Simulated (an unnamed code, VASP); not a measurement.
# MnPt2 in VASP and in the unnamed code

```
Pt Mn
1.0
     2.85840    0.00000    0.00000
    -1.42920    2.47545    0.00000
     0.00000    0.00000    6.53250
Pt Mn
2 1
Direct
  0.66667 0.33333 0.31621
  0.33333 0.66667 0.68379
  0.00000 0.00000 0.00000
```

Alike in both runs: functional PBEsol; k mesh 11 × 11 × 4; occupations fermi-dirac, width 0.05 eV; non-collinear spin, spin-orbit coupling.

```csv
,VASP,unnamed code
version,VASP 6.6.1,unnamed code
potentials or method,"VASP PAW PBE potentials, release 64 (Pt, Mn_pv)",unnamed-code PAW
plane-wave cutoff (eV),520,420
valence electrons in the cell,33,51
task,single point,band structure
```

```csv
,VASP,unnamed code,unnamed code less VASP
pressure (GPa),-9.7,-9.9,-0.22
"traceless stress, the component that is largest in VASP (GPa)",1.83,1.80,-0.024
rms of the force components (eV/Å),0.035,0.029,-0.0056
net moment per atom (μB),1.46,1.45,-0.010
```

VASP's potentials were made for PBE, not for PBEsol. Atom by atom the forces differ by 0.006 eV/Å (rms over components). VASP's potentials hold 33 valence electrons a cell and the unnamed code's 51, so a difference there can come from the potentials and not from the codes.

Run times:

|  | VASP | unnamed code |
| --- | --- | --- |
| wall time | not given | 6.8 min |
| run on | 1 core | 2 threads |
| processor | Intel Xeon 6975P-C (Granite Rapids) | Arm Neoverse V1 |
| launch command | `mpirun -np 1 vasp_ncl > vasp.out` | `dft run input.yaml --threads 2 --pin off --max-ram 5632MiB --backend cpu --events-out ev --progress --plain --runs-dir out` |

Each time is that of a single run on a shared host, so it is rough. A time includes anything else that the run computed. The unnamed code was a development build.
